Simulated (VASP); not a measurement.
A run of VASP 6.6.1:

Contents of INCAR:

```
SYSTEM = MgC3
ALGO = Normal ; EDIFF = 1E-6
ENCUT = 520 ; GGA = PE
ISIF = 2 ; ISMEAR = 0
LASPH = .TRUE. ; LCHARG = .FALSE.
LREAL = .FALSE. ; LWAVE = .FALSE.
NBANDS = 24 ; NELM = 100
PREC = Accurate ; SIGMA = 0.1
```

KPOINTS

```
k-points
0
G
  4 4 4
  0 0 0
```

POSCAR

```
MgC3
1.0
    5.1778237372      0.0000000000      0.0000000000
    0.0000000000      4.4191803083      0.0000000000
    0.0000000000      0.0000000000      4.2963726629
Mg C
2 6
Direct
    0.0000000000      0.0000000000      0.3106190917
    0.5000000000      0.5000000000      0.6893809083
    0.0000000000      0.3415671216     -0.0584373180
    0.0000000000      0.6584328784     -0.0584373180
    0.5000000000      0.8415671216      1.0584373180
    0.5000000000      0.1584328784      1.0584373180
    0.5000000000      0.0000000000      0.3507973957
    0.0000000000      0.5000000000      0.6492026043
```

Potentials or basis: VASP PAW PBE potentials, release 64 (Mg, C).

The run is started by

```bash
$ cat potpaw_PBE.64/Mg/POTCAR potpaw_PBE.64/C/POTCAR > POTCAR
$ mpirun -np 1 vasp_std > vasp.out
```

Hardware: 1 thread of Intel Xeon 8481C (shared host).

Problem. How long does it take, and how much memory?

Solution. Wall time 31 s on 1 thread of Intel Xeon 8481C (shared host), peak memory 0.22 GiB. Counts: scf iterations 14, k points 27.
